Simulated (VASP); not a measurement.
Input of a VASP 6.6.1 run:

File INCAR:

```
PREC = Accurate
ENCUT = 500
EDIFF = 1E-6
ISMEAR = 0
SIGMA = 0.2
LREAL = F
LASPH = T
NELM = 120
ALGO = Normal
ISIF = 2
LWAVE = F
LCHARG = F
GGA = PE
NBANDS = 54
GGA_COMPAT = F
```

Contents of KPOINTS:

```
Automatic mesh
0
Gamma
  2 2 3
```

File POSCAR:

```
TiNbTe3
1.0
    7.3441547158      0.0000000000      0.0000000000
    0.0000000000      7.3441547158      0.0000000000
    0.0000000000      0.0000000000      5.4778570081
Ti Nb Te
2 2 6
Direct
    0.0000000000      0.0000000000      0.0000000000
    0.5000000000      0.5000000000      0.0000000000
    0.5000000000      0.0000000000      0.6294545232
    0.0000000000      0.5000000000      0.3705454768
    0.2500000000      0.7500000000      0.5000000000
    0.7500000000      0.2500000000      0.5000000000
    0.7500000000      0.7500000000      0.5000000000
    0.2500000000      0.2500000000      0.5000000000
    0.5000000000      0.0000000000      0.1007504943
    0.0000000000      0.5000000000      0.8992495057
```

Potentials or basis: VASP PAW PBE potentials, release 64 (Ti_sv, Nb_sv, Te).

Launch:

```sh
$ cat potpaw_PBE.64/Ti_sv/POTCAR potpaw_PBE.64/Nb_sv/POTCAR potpaw_PBE.64/Te/POTCAR > POTCAR
$ mpirun -np 1 vasp_std > vasp.out
```

(1) Estimate the band gap on the k mesh.

(2) Predict the pressure.

(3) What does it give for the largest force?

Answers

(1) zero (bands 43 and 44 overlap by 0.32 eV).

(2) 0.0 GPa.

(3) 0.067 eV/Å.

Caveat: the k points lie up to 0.43 Å⁻¹ apart; spin-orbit coupling is left out, which moves the levels of the heavy elements.

Cost: the PBE single point behind this (10 atoms in its input) took 3.4 min (wall time) on one MPI rank of Intel Xeon (Emerald Rapids). The host was shared with other jobs.
